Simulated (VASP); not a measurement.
# Mo (Im-3m) in VASP: settings compared, part 2 of 2

VASP 6.6.1. Earlier steps stand in the parts before.

## 4. Single point, PBE

This run uses another cell than the first one, of 15.80 Å³/atom.

File INCAR:

```
SYSTEM = Mo
PREC     = Accurate       ! precision mode
ENCUT    = 500            ! plane-wave cutoff, eV
EDIFF    = 1E-6           ! SCF threshold, eV
ISMEAR   = 1              ! smearing method
SIGMA    = 0.1            ! smearing width, eV
LREAL    = .FALSE.        ! projectors in reciprocal space
LASPH    = .TRUE.         ! aspherical terms in the spheres
NELM     = 120            ! most SCF steps
ALGO     = Normal         ! electronic algorithm
ISIF     = 2              ! what is computed and relaxed
LWAVE    = .FALSE.        ! write WAVECAR
LCHARG   = .FALSE.        ! write CHGCAR
GGA      = PE             ! functional
NBANDS   = 13             ! bands
GGA_COMPAT= .FALSE.
```

File KPOINTS:

```
Automatic mesh
0
G
  15 15 15
  0 0 0
```

File POSCAR:

```
Mo
1.0
   -1.5809017372      1.5809017372      1.5809017372
    1.5809017372     -1.5809017372      1.5809017372
    1.5809017372      1.5809017372     -1.5809017372
Mo
1
Direct
    0.0000000000      0.0000000000      0.0000000000
```

Potentials or basis: VASP PAW PBE potentials, release 64 (Mo_sv).

Run with:

```bash
cat potpaw_PBE.64/Mo_sv/POTCAR > POTCAR
mpirun -np 1 vasp_std > vasp.out
```

OUTCAR:

```text
SYSTEM = Mo
   PREC = Accurate
   ENCUT = 500
   EDIFF = 1E-6
   ISMEAR = 1
   LREAL = .FALSE.
   LASPH = .TRUE.
   NELM = 120
   ISIF = 2
   GGA = PE

 ion  position               nearest neighbor table
   1  0.000  0.000  0.000-

  LATTYP: Found a body centered cubic cell.
 ALAT       =     3.1618034744

  Lattice vectors:

 A1 = (  -1.5809017372,   1.5809017372,   1.5809017372)
 A2 = (   1.5809017372,  -1.5809017372,   1.5809017372)
 A3 = (   1.5809017372,   1.5809017372,  -1.5809017372)

Analysis of symmetry for initial positions (statically):
=====================================================================
 Subroutine PRICEL returns:
 Original cell was already a primitive cell.

 Routine SETGRP: Setting up the symmetry group for a
 body centered cubic supercell.

 Subroutine GETGRP returns: Found 48 space group operations
 (whereof 48 operations were pure point group operations)
 out of a pool of 48 trial point group operations.

The static configuration has the point symmetry O_h .

Analysis of symmetry for dynamics (positions and initial velocities):
=====================================================================
 Subroutine PRICEL returns:
 Original cell was already a primitive cell.

 Routine SETGRP: Setting up the symmetry group for a
 body centered cubic supercell.

 Subroutine GETGRP returns: Found 48 space group operations
 (whereof 48 operations were pure point group operations)
 out of a pool of 48 trial point group operations.

The dynamic configuration has the point symmetry O_h .

 Subroutine INISYM returns: Found 48 space group operations
 (whereof 48 operations are pure point group operations),
 and found     1 'primitive' translations

----------------------------------------------------------------------------------------

                                     Primitive cell

[... 113 lines left out ...]
   GGA     = PE    functional components
   LHFCALC =     F    Hartree Fock is set to
   AEXX    =    0.0000 exact exchange contribution
   IVDW    =     0    specifies the selected vdW correction
   LEPSILON=     F    determine dielectric tensor
   LRPA    =     F    only Hartree local field effects (RPA)
 non-spin polarized calculation
 Methfessel and Paxton  Order N= 1 SIGMA  =   0.10
  energy-cutoff  :      500.00
  volume of cell :       15.80
 maximum number of plane-waves:       414
   NGX =  9   NGY =  9   NGZ =  9

 number of electron      14.0000004 magnetization

 Free energy of the ion-electron system (eV)
  ---------------------------------------------------
  ext. energy  EPLUGINS =         0.00000000
  ---------------------------------------------------
  free energy    TOTEN  =       -10.93262732 eV

  energy without entropy =      -10.93213206  energy(sigma->0) =      -10.93246223

 E-fermi :  12.3527     XC(G=0): -13.3301

 val. band max:       12.3327124618   @ k =  -0.1333   0.1333   0.1333
 cond. band min:      12.3737714711   @ k =   0.0667   0.0667   0.0667
 fundamental gap:      0.0410590093
 Fermi energy:        12.3526507796

 k-point     1 :       0.0000    0.0000    0.0000
  band No.  band energies     occupation
      1     -48.8724      2.00000
      2     -22.1629      2.00000
      3     -22.1629      2.00000
      4     -22.1629      2.00000
      5       5.2180      2.00000
      6      11.0693      2.00000
      7      11.0693      2.00000
      8      11.0693      2.00000
      9      14.0542     -0.00000
     10      14.0542     -0.00000
     11      27.2329      0.00000
     12      27.2329      0.00000
     13      27.2329      0.00000
[... 354 lines left out ...]
  band No.  band energies     occupation
      1     -48.5996      2.00000
      2     -23.3523      2.00000
      3     -22.7908      2.00000
      4     -22.3016      2.00000
      5       8.1443      2.00000
      6       9.3804      2.00000
      7      11.4504      2.00000
      8      13.9513     -0.00000
      9      15.0952      0.00000
     10      19.7903      0.00000
     11      22.9701      0.00000
     12      25.1618      0.00000
     13      28.5812      0.00000

 [... further k-points ...]

------------------------ aborting loop because EDIFF is reached ----------------------------------------

  FORCE on cell =-STRESS in cart. coord.  units (eV):
  Direction    XX          YY          ZZ          XY          YZ          ZX
  --------------------------------------------------------------------------------------
  -------------------------------------------------------------------------------------
  Total        0.0537772      0.0537772      0.0537772      0.0000000      0.0000000      0.0000000
  in kB        5.4517288      5.4517288      5.4517288      0.0000000      0.0000000      0.0000000
  external PRESSURE =       5.4517288 kB  Pullay stress =       0.0000000 kB

 VOLUME and BASIS-vectors are now :
 -----------------------------------------------------------------------------
  energy-cutoff  :      500.00
  volume of cell :       15.80
      direct lattice vectors                 reciprocal lattice vectors
    -1.580901737  1.580901737  1.580901737     0.000000000  0.316275192  0.316275192
     1.580901737 -1.580901737  1.580901737     0.316275192  0.000000000  0.316275192
     1.580901737  1.580901737 -1.580901737     0.316275192  0.316275192  0.000000000

 POSITION                                       TOTAL-FORCE (eV/Angst)
 -----------------------------------------------------------------------------------
      0.00000      0.00000      0.00000         0.000000      0.000000     -0.000000
 -----------------------------------------------------------------------------------
    total drift:                                0.000000     -0.000000      0.000000

  FREE ENERGIE OF THE ION-ELECTRON SYSTEM (eV)
  ---------------------------------------------------
  free  energy   TOTEN  =       -10.9326273237 eV

  energy  without entropy=      -10.9321320571  energy(sigma->0) =      -10.93246223
```

stdout:

```text
POSCAR found type information on POSCAR Mo
 POSCAR found :  1 types and       1 ions
 scaLAPACK will be used
 LDA part: xc-table for (Slater+PW92), standard interpolation
 POSCAR, INCAR and KPOINTS ok, starting setup
 FFT: planning ... GRIDC
 FFT: planning ... GRID_SOFT
 FFT: planning ... GRID
 WAVECAR not read
 entering main loop
```

It took 8.7 s on 1 thread of Intel Xeon 8259CL, shared host; peak memory 0.14 GiB.

Results:

* Free energy: -10.9326 eV
* Pressure: 0.5 GPa
* Band gap on the k mesh: zero (bands 7 and 8 overlap by 4.97 eV)

Levels at points of the mesh, in eV from the Fermi level:
```
           k point  band 5  band 6  band 7  band 8  band 9  band 10
(0.00, 0.00, 0.00)   -7.13   -1.28   -1.28   -1.28    1.70     1.70
```

## 5. Relaxation of cell and atoms, PBE+D3(BJ)

This run uses another cell than the first one, of 15.58 Å³/atom.

File INCAR:

```
SYSTEM = Mo
PREC = Accurate
ENCUT = 500
EDIFF = 1E-7
ISMEAR = 1
SIGMA = 0.1
LREAL = .False.
LASPH = .True.
NELM = 120
ALGO = Normal
ISIF = 3
LWAVE = .False.
LCHARG = .False.
GGA = PE
IVDW = 12
IBRION = 2
NSW = 80
EDIFFG = -0.01
GGA_COMPAT = .False.
NELMIN = 4
```

File KPOINTS:

```
Automatic mesh
0
Gamma
  15 15 15
  0 0 0
```

File POSCAR:

```
Mo
1.0
   -1.5734150000      1.5734150000      1.5734150000
    1.5734150000     -1.5734150000      1.5734150000
    1.5734150000      1.5734150000     -1.5734150000
Mo
1
Direct
    0.0000000000      0.0000000000      0.0000000000
```

Run with:

```bash
cat potpaw_PBE.64/Mo_sv/POTCAR > POTCAR
mpirun -np 1 vasp_std > vasp.out
```

Wall time 20 s (1 thread of Intel Xeon 8259CL, shared host); peak memory 0.15 GiB.

Results (log left out):

* Free energy: -11.6474 eV
* Relaxed volume: 15.39 Å³/atom
* Relaxed cell: a = 2.714 Å, b = 2.714 Å, c = 2.714 Å, α = 109.47°, β = 109.47°, γ = 109.47°
* Space group after relaxing (to 0.1 Å): Im-3m (No. 229)
* Energy gained by relaxing: 2.0 meV/atom
* Ionic steps: 3
* Pressure after relaxing: 0.0 GPa
* Band gap on the k mesh: zero (bands 7 and 8 overlap by 5.16 eV)
* Dispersion energy per atom: -0.725 eV

Step by step:
| step | energy change (eV) | largest force (eV/Å) | pressure (GPa) | volume (Å³) |
| --- | --- | --- | --- | --- |
| 1 | 0.0000 | 0.0000 | -3.29 | 15.58 |
| 2 | 0.0142 | 0.0000 | 10.20 | 14.87 |
| 3 | -0.0020 | 0.0000 | -0.04 | 15.39 |

Final structure:
```xyz
1
Lattice="-1.5671 1.5671 1.5671 1.5671 -1.5671 1.5671 1.5671 1.5671 -1.5671" Properties=species:S:1:pos:R:3 pbc="T T T"
Mo    0.0000    0.0000    0.0000
```

Levels at points of the mesh, in eV from the Fermi level:
```
           k point  band 4  band 5  band 6  band 7  band 8  band 9  band 10  band 11
(0.00, 0.00, 0.00)  -34.46   -7.22   -1.33   -1.33   -1.33    1.75     1.75    14.92
```

## 6. Summary

```tsv
task	level	cell	gap on the mesh (eV)	pressure (GPa)
single point	PBE+D3(BJ)	a = 2.712 Å, angles 109.5°, 1 atom	none	0.6
single point	PBE+D4	a = 2.718 Å, angles 109.5°, 1 atom	none	0.5
single point	PBE	a = 2.738 Å, angles 109.5°, 1 atom	none	0.5
relaxation of cell and atoms	PBE+D3(BJ)	relaxed from a = 2.725 Å, angles 109.5°, 1 atom	none	0.0
```

Alike in all rows: potentials or basis VASP PAW PBE potentials, release 64 (Mo_sv); no spin polarisation; k mesh 15 × 15 × 15; cutoff (eV) 500; smearing methfessel-paxton 0.1 eV.

Absolute energies hang on the potentials; compare differences alone.

The gap in the log of VASP goes by the Fermi energy; the results here count the filled bands.